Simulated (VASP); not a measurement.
# Te2W9S16 in VASP: single point with PBEsol

Aim: the single point of Te2W9S16 with PBEsol.

Everything below comes from runs of VASP 6.6.1. Logs are shortened: lines on timing, memory, paths and dates and some standing lists are left out, and cuts for length are marked.

## (1) The cell of the first run

The cell holds a slab with vacuum, 27 atoms: a = 9.552 Å, b = 9.552 Å, c = 18.000 Å, α = 90.00°, β = 90.00°, γ = 120.00°.

## (2) Single point, PBEsol

INCAR reads:

```
ALGO     = Normal         # electronic algorithm
EDIFF    = 1E-6           # SCF threshold, eV
ENCUT    = 400            # plane-wave cutoff, eV
GGA      = PS             # functional
GGA_COMPAT= F            
ISIF     = 2              # what is computed and relaxed
ISMEAR   = -1             # smearing method
LASPH    = T              # aspherical terms in the spheres
LCHARG   = T              # write CHGCAR
LELF     = T              # ELF
LREAL    = F              # projectors in reciprocal space
LVHAR    = T            
LWAVE    = F              # write WAVECAR
NBANDS   = 136            # bands
NELM     = 120            # most SCF steps
NELMDL   = -8           
PREC     = Accurate       # precision mode
SIGMA    = 0.05           # smearing width, eV
```

KPOINTS reads:

```
k-points
0
Gamma
  3 3 1
```

POSCAR reads:

```
Te2W9S16
1.0
    9.5515830000      0.0000000000      0.0000000000
   -4.7757910000      8.2719130000      0.0000000000
    0.0000000000      0.0000000000     18.0000000000
W Te S
9 2 16
Direct
    0.1102740000      0.2192690000      0.4995940000
    0.1093480000      0.5547270000      0.5003160000
    0.1099300000      0.8869930000      0.4988720000
    0.4419110000      0.2232840000      0.5007620000
    0.4403520000      0.5525010000      0.4989020000
    0.4418300000      0.8885600000      0.4996940000
    0.7762250000      0.2225250000      0.4997970000
    0.7768870000      0.5504330000      0.4995360000
    0.7782670000      0.8868270000      0.4996850000
    0.2233200000      0.1120950000      0.5901040000
    0.8862930000      0.1074250000      0.5864990000
    0.2204230000      0.4446100000      0.5887920000
    0.2187390000      0.7754910000      0.5880950000
    0.5560180000      0.1135370000      0.5889950000
    0.5569980000      0.4447870000      0.5881180000
    0.5538820000      0.7787370000      0.5902220000
    0.8886730000      0.4415880000      0.5906800000
    0.8914180000      0.7750690000      0.5864590000
    0.2200220000      0.1150600000      0.4107650000
    0.2177150000      0.4441790000      0.4116420000
    0.2202330000      0.7784850000      0.4099630000
    0.5517460000      0.1122300000      0.4118250000
    0.5579330000      0.4439950000      0.4116760000
    0.5552550000      0.7793440000      0.4119270000
    0.8880810000      0.1119430000      0.4104780000
    0.8905480000      0.4452410000      0.4085900000
    0.8942540000      0.7846170000      0.4106620000
```

Potentials or basis: VASP PAW PBE potentials, release 64 (W_sv, Te, S).

Started as:

```
> cat potpaw_PBE.64/W_sv/POTCAR potpaw_PBE.64/Te/POTCAR potpaw_PBE.64/S/POTCAR > POTCAR
> mpirun -np 1 vasp_std > vasp.out
```

OUTCAR:

```text
EDIFF = 1E-6
   ENCUT = 400
   GGA = PS
   ISIF = 2
   ISMEAR = -1
   LASPH = T
   LREAL = F
   NELM = 120
   NELMDL = -8
   PREC = Accurate

 ion  position               nearest neighbor table
   1  0.110  0.219  0.500-  19 2.39  11 2.42  25 2.44  20 2.44  10 2.44  12 2.46   4 3.15   5 3.17
                             3 3.17   9 3.17   7 3.21   2 3.21
   2  0.109  0.555  0.500-  20 2.41  13 2.41  12 2.43  17 2.45  26 2.45  21 2.46   8 3.16   3 3.17
                             5 3.17   7 3.18   6 3.18   1 3.21
   3  0.110  0.887  0.499-  27 2.39  18 2.40  21 2.42  13 2.43  19 2.46  10 2.48   6 3.16   9 3.17
                             2 3.17   1 3.17   4 3.19   8 3.20
   4  0.442  0.223  0.501-  15 2.41  10 2.42  22 2.43  23 2.43  14 2.44  19 2.45   1 3.15   5 3.15
                             8 3.16   3 3.19   6 3.20   7 3.20
   5  0.440  0.553  0.499-  20 2.42  12 2.43  23 2.44  24 2.44  15 2.45  16 2.49   4 3.15   1 3.17
                             2 3.17   6 3.20   9 3.21   8 3.22
   6  0.442  0.889  0.500-  24 2.43  22 2.43  13 2.44  21 2.44  16 2.45  14 2.46   3 3.16   2 3.18
                             7 3.19   4 3.20   5 3.20   9 3.22
   7  0.776  0.223  0.500-  14 2.43  11 2.43  22 2.44  17 2.44  25 2.44  26 2.47   8 3.13   2 3.18
                             6 3.19   4 3.20   1 3.21   9 3.22
   8  0.777  0.550  0.500-  23 2.40  15 2.42  18 2.43  26 2.44  17 2.45  27 2.51   7 3.13   2 3.16
                             4 3.16   3 3.20   9 3.21   5 3.22
   9  0.778  0.887  0.500-  11 2.40  27 2.41  24 2.43  18 2.43  25 2.46  16 2.47   3 3.17   1 3.17
[... 7 lines left out ...]
  14  0.556  0.114  0.589-   7 2.43   4 2.44   6 2.46  10 3.17  11 3.18
  15  0.557  0.445  0.588-   4 2.41   8 2.42   5 2.45  10 3.18
  16  0.554  0.779  0.590-   6 2.45   9 2.47   5 2.49  11 3.16
  17  0.889  0.442  0.591-   7 2.44   2 2.45   8 2.45  11 3.18
  18  0.891  0.775  0.586-   3 2.40   9 2.43   8 2.43  10 3.20  11 3.20
  19  0.220  0.115  0.411-   1 2.39   4 2.45   3 2.46  10 3.23
  20  0.218  0.444  0.412-   2 2.41   5 2.42   1 2.44
  21  0.220  0.778  0.410-   3 2.42   6 2.44   2 2.46
  22  0.552  0.112  0.412-   4 2.43   6 2.43   7 2.44
  23  0.558  0.444  0.412-   8 2.40   4 2.43   5 2.44
  24  0.555  0.779  0.412-   6 2.43   9 2.43   5 2.44
  25  0.888  0.112  0.410-   1 2.44   7 2.44   9 2.46  11 3.17
  26  0.891  0.445  0.409-   8 2.44   2 2.45   7 2.47
  27  0.894  0.785  0.411-   3 2.39   9 2.41   8 2.51

  LATTYP: Found a hexagonal cell.
 ALAT       =     9.5515830000
 C/A-ratio  =     1.8845043801

  Lattice vectors:

 A1 = (   9.5515830000,   0.0000000000,   0.0000000000)
 A2 = (  -4.7757910000,   8.2719130000,   0.0000000000)
 A3 = (   0.0000000000,   0.0000000000,  18.0000000000)

Analysis of symmetry for initial positions (statically):
=====================================================================
 Subroutine PRICEL returns:
 Original cell was already a primitive cell.

 Routine SETGRP: Setting up the symmetry group for a
 hexagonal supercell.

 Subroutine GETGRP returns: Found  1 space group operations
 (whereof  1 operations were pure point group operations)
 out of a pool of 24 trial point group operations.

The static configuration has the point symmetry C_1 .

Analysis of symmetry for dynamics (positions and initial velocities):
=====================================================================
 Subroutine PRICEL returns:
 Original cell was already a primitive cell.

 Routine SETGRP: Setting up the symmetry group for a
 hexagonal supercell.

 Subroutine GETGRP returns: Found  1 space group operations
 (whereof  1 operations were pure point group operations)
 out of a pool of 24 trial point group operations.

The dynamic configuration has the point symmetry C_1 .

 Subroutine INISYM returns: Found  1 space group operations
 (whereof  1 operations are pure point group operations),
 and found     1 'primitive' translations

----------------------------------------------------------------------------------------

                                     Primitive cell

  volume of cell :    1422.1775

  direct lattice vectors                    reciprocal lattice vectors
     9.551583000  0.000000000  0.000000000     0.104694688  0.060445504  0.000000000
    -4.775791000  8.271913000  0.000000000     0.000000000  0.120891020  0.000000000
     0.000000000  0.000000000 18.000000000     0.000000000  0.000000000  0.055555556

  length of vectors
     9.551583000  9.551582296 18.000000000     0.120891011  0.120891020  0.055555556

  position of ions in fractional coordinates (direct lattice)
     0.110274000  0.219269000  0.499594000
     0.109348000  0.554727000  0.500316000
     0.109930000  0.886993000  0.498872000
     0.441911000  0.223284000  0.500762000
     0.440352000  0.552501000  0.498902000
     0.441830000  0.888560000  0.499694000
[... 19 lines left out ...]
     0.890548000  0.445241000  0.408590000
     0.894254000  0.784617000  0.410662000

  ion indices of the primitive-cell ions
   primitive index   ion index
                 1           1
                 2           2
                 3           3
                 4           4
                 5           5
                 6           6
[... 19 lines left out ...]
                26          26
                27          27

----------------------------------------------------------------------------------------

 KPOINTS: k-points

Automatic generation of k-mesh.
 Grid dimensions read from file:
 generate k-points for:    3    3    1

 Generating k-lattice:

  Cartesian coordinates                     Fractional coordinates (reciprocal lattice)
     0.034898229  0.020148501  0.000000000     0.333333333  0.000000000  0.000000000
     0.000000000  0.040297007  0.000000000     0.000000000  0.333333333  0.000000000
     0.000000000  0.000000000  0.055555556     0.000000000  0.000000000  1.000000000

  Length of vectors
     0.040297004  0.040297007  0.055555556

  Shift w.r.t. Gamma in fractional coordinates (k-lattice)
     0.000000000  0.000000000  0.000000000

 Subroutine IBZKPT returns following result:
 ===========================================

 Found      5 irreducible k-points:

 Following reciprocal coordinates:
            Coordinates               Weight
  0.000000  0.000000  0.000000      1.000000
  0.333333 -0.000000  0.000000      2.000000
  0.000000  0.333333  0.000000      2.000000
 -0.333333  0.333333  0.000000      2.000000
  0.333333  0.333333  0.000000      2.000000
   k-points           NKPTS =      5   k-points in BZ     NKDIM =      5   number of bands    NBANDS=    136
   number of dos      NEDOS =    301   number of ions     NIONS =     27
   total plane-waves  NPLWV = 491520
   dimension x,y,z NGX =    64 NGY =   64 NGZ =  120
   dimension x,y,z NGXF=   128 NGYF=  128 NGZF=  240
   ions per type =               9   2  16
   NGX,Y,Z   is equivalent  to a cutoff of  11.14, 11.14, 11.08 a.u.
   NGXF,Y,Z  is equivalent  to a cutoff of  22.28, 22.28, 22.17 a.u.
 SYSTEM =  unknown system
   PREC   = accura    normal or accurate (medium, high low for compatibility)
   ISTART =      0    job   : 0-new  1-cont  2-samecut
   ICHARG =      2    charge: 1-file 2-atom 10-const
   ISPIN  =      1    spin polarized calculation?
   LNONCOLLINEAR =      F non collinear calculations
   LSORBIT =      F    spin-orbit coupling
   LASPH  =      T    aspherical Exc in radial PAW
   ENCUT  =  400.0 eV  29.40 Ry    5.42 a.u.  15.58 15.58 29.35*2*pi/ulx,y,z
   NELM   =    120;   NELMIN=  2; NELMDL= -8     # of ELM steps
   EDIFF  = 0.1E-05   stopping-criterion for ELM
   LREAL  =      F    real-space projection
   EDIFFG = 0.1E-04   stopping-criterion for IOM
   NSW    =      0    number of steps for IOM
   IBRION =     -1    ionic relax: 0-MD 1-quasi-New 2-CG
   NFREE  =      0    steps in history (QN), initial steepest desc. (CG)
   ISIF   =      2    stress and relaxation
   ISYM   =      2    0-nonsym 1-usesym 2-fastsym
   POTIM  = 0.5000    time-step for ionic-motion
   TEBEG  =    0.0;   TEEND  =   0.0 temperature during run
   PSTRESS=    0.0 pullay stress
   NELECT =     234.0000    total number of electrons
   NUPDOWN=      -1.0000    fix difference up-down
   EMIN   =  10.00;   EMAX   =-10.00  energy-range for DOS
   EFERMI =   0.00;   METHOD = LEGACY
   ISMEAR =    -1;   SIGMA  =   0.05  broadening in eV -4-tet -1-fermi 0-gaus
   EFERMI_NEDOS =   21; number of points for ismear=-14 and -15
   IALGO  =     38    algorithm
   IMIX   =      4    mixing-type and parameters
     AMIX     =   0.40;   BMIX     =  1.00
     AMIX_MAG =   1.60;   BMIX_MAG =  1.00
  volume/ion in A,a.u.               =      52.67       355.46
  Fermi-wavevector in a.u.,A,eV,Ry     =   0.897075  1.695226 10.949205  0.804744
  Thomas-Fermi vector in A             =   2.019614
   LORBIT       =      0    0 simple, 1 ext, 2 COOP (PROOUT), +10 PAW based schemes
   GGA     = PS    functional components
   LHFCALC =     F    Hartree Fock is set to
   AEXX    =    0.0000 exact exchange contribution
   IVDW    =     0    specifies the selected vdW correction
   LEPSILON=     F    determine dielectric tensor
   LRPA    =     F    only Hartree local field effects (RPA)
 non-spin polarized calculation
  energy-cutoff  :      400.00
  volume of cell :     1422.18
 maximum number of plane-waves:     25895
 NGX is ok and might be reduce to    64
   NGX = 31   NGY = 31   NGZ = 59

 number of electron     233.9999981 magnetization

 Free energy of the ion-electron system (eV)
  ---------------------------------------------------
  ext. energy  EPLUGINS =         0.00000000
  ---------------------------------------------------
  free energy    TOTEN  =      -219.24545768 eV

  energy without entropy =     -219.24545766  energy(sigma->0) =     -219.24545767

 E-fermi :  -0.3144     XC(G=0):  -4.3915

 val. band max:       -1.1895323869   @ k =   0.0000   0.0000   0.0000
 cond. band min:       0.5878677883   @ k =   0.0000   0.0000   0.0000
 fundamental gap:      1.7774001753
 Fermi energy:        -0.3143785683

 k-point     1 :       0.0000    0.0000    0.0000
  band No.  band energies     occupation
      1     -75.2798      2.00000
      2     -75.2732      2.00000
      3     -75.2629      2.00000
      4     -75.2545      2.00000
      5     -75.0321      2.00000
      6     -75.0235      2.00000
[... 649 lines left out ...]
    128       1.4619      0.00000
    129       1.4971      0.00000
 [bands above 129 left out]

------------------------ aborting loop because EDIFF is reached ----------------------------------------

  FORCE on cell =-STRESS in cart. coord.  units (eV):
  Direction    XX          YY          ZZ          XY          YZ          ZX
  --------------------------------------------------------------------------------------
  -------------------------------------------------------------------------------------
  Total        5.9235302      3.3109368      6.8310151      0.2819505      2.1605755     -1.9416234
  in kB        6.6732497      3.7299899      7.6955915      0.3176360      2.4340316     -2.1873675
  external PRESSURE =       6.0329437 kB  Pullay stress =       0.0000000 kB

 VOLUME and BASIS-vectors are now :
 -----------------------------------------------------------------------------
  energy-cutoff  :      400.00
  volume of cell :     1422.18
      direct lattice vectors                 reciprocal lattice vectors
     9.551583000  0.000000000  0.000000000     0.104694688  0.060445504  0.000000000
    -4.775791000  8.271913000  0.000000000     0.000000000  0.120891020  0.000000000
     0.000000000  0.000000000 18.000000000     0.000000000  0.000000000  0.055555556

 POSITION                                       TOTAL-FORCE (eV/Angst)
 -----------------------------------------------------------------------------------
      0.00611      1.81377      8.99269        -0.283641      3.832919     -5.555143
     -1.60481      4.58865      9.00569        -0.254636      0.010250     -0.446217
     -3.18609      7.33713      8.97970         0.395906     -1.932251     -2.378492
      3.15459      1.84699      9.01372         3.176320      1.510054     -3.429847
      1.56743      4.57024      8.98024         0.467108      0.737624      0.343214
     -0.02340      7.35009      8.99449         0.086697      0.004128      0.039091
[... 19 lines left out ...]
      6.37977      3.68299      7.35462        -0.017260     -0.088838      1.356165
      4.79437      6.49028      7.39192        -0.229019     -0.866626      0.659199
 -----------------------------------------------------------------------------------
    total drift:                                0.000353      0.000039      0.000072

  FREE ENERGIE OF THE ION-ELECTRON SYSTEM (eV)
  ---------------------------------------------------
  free  energy   TOTEN  =      -219.2454576755 eV

  energy  without entropy=     -219.2454576591  energy(sigma->0) =     -219.24545767
```

Wall time 70 min (1 thread of Intel Xeon 8259CL, shared host); peak memory 1.2 GiB.

What came out:

```
Free energy            : -219.2455 eV
Largest force          : 9.272 eV/Å
Band gap on the k mesh : 1.78 eV
```

Forces in eV/Å, atoms in the order of the input:
```
W   -0.284  3.833 -5.555
W   -0.255  0.010 -0.446
W    0.396 -1.932 -2.378
W    3.176  1.510 -3.430
W    0.467  0.738  0.343
W    0.087  0.004  0.039
W   -2.646  1.777 -3.291
W    0.174  0.858 -0.317
W   -0.581 -3.637 -3.404
Te  -0.046 -0.787  7.973
Te  -0.401  0.398  9.255
S    0.112 -0.020 -0.783
S    0.201  0.078 -0.665
S   -0.096 -0.249 -0.790
S   -0.215  0.190 -0.632
S    0.073 -0.370 -1.345
S   -0.171  0.149 -1.167
S   -0.349 -0.297 -0.333
S    0.541 -0.497  0.527
S    0.274  0.091  0.613
S    0.354 -0.155  0.978
S    0.150 -0.309  0.741
S   -0.484  0.102  0.596
S   -0.139 -0.221  0.736
S   -0.093 -0.309  0.720
S   -0.017 -0.089  1.356
S   -0.229 -0.867  0.659
```

Caveat: there is no dipole correction, which matters where the two faces differ; the PAW data sets were made with another functional, which shifts forces and pressure a little; spin-orbit coupling is left out, which moves the levels of the heavy elements.
